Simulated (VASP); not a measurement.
Set up this calculation in VASP 6.6.1, as the native input.

```yaml
Task: single point
Functional: PBE
Dispersion: D3(BJ)
Potentials_or_basis: VASP PAW PBE potentials, release 64 (Pb_d, Se)
Cutoff: 520 eV
k_mesh: 10 × 10 × 10
Occupations: gaussian, width 0.03 eV
Spin: no spin polarisation
Dipole_correction: no
Further_INCAR_settings: ALGO = Normal; EDIFF = 1e-06; NBANDS = 17
```

The structure of PbSe lies in POSCAR:

```
PbSe
1.0
   -0.1686898036      3.0670873374      3.0670873374
    3.0670873374     -0.1686898036      3.0670873374
    2.8983975338      2.8983975338      0.0000000000
Pb Se
1 1
Direct
    0.0000000000      0.0000000000      0.0000000000
    0.5000000000      0.5000000000      0.5000000000
```

The input as run:

INCAR

```
ALGO     = Normal         # electronic algorithm
EDIFF    = 1E-6           # SCF threshold, eV
ENCUT    = 520            # plane-wave cutoff, eV
GGA      = PE             # functional
ISIF     = 2              # what is computed and relaxed
ISMEAR   = 0              # smearing method
IVDW     = 12             # dispersion correction
LASPH    = True           # aspherical terms in the spheres
LCHARG   = True           # write CHGCAR
LELF     = True           # ELF
LREAL    = False          # projectors in reciprocal space
LVHAR    = True         
LWAVE    = False          # write WAVECAR
NBANDS   = 17             # bands
NELM     = 100            # most SCF steps
PREC     = Accurate       # precision mode
SIGMA    = 0.03           # smearing width, eV
```

KPOINTS

```
k-points
0
Gamma
  10 10 10
```

Potentials or basis: VASP PAW PBE potentials, release 64 (Pb_d, Se).

Run with:

```console
$ cat potpaw_PBE.64/Pb_d/POTCAR potpaw_PBE.64/Se/POTCAR > POTCAR
$ mpirun -np 1 vasp_std > vasp.out
```

It gave:

- Pressure: -0.1 GPa
- Band gap on the k mesh: zero (bands 10 and 11 overlap by 0.25 eV)
- Dispersion energy per atom: -0.367 eV

Caveat: semilocal functionals underestimate gaps, and a narrow one can read as zero; spin-orbit coupling is left out, which moves the levels of the heavy elements.

Wall time 47 s on 1 thread of Intel(R) Xeon(R) 6975P-C (Granite Rapids) (shared host), peak memory 0.32 GiB.
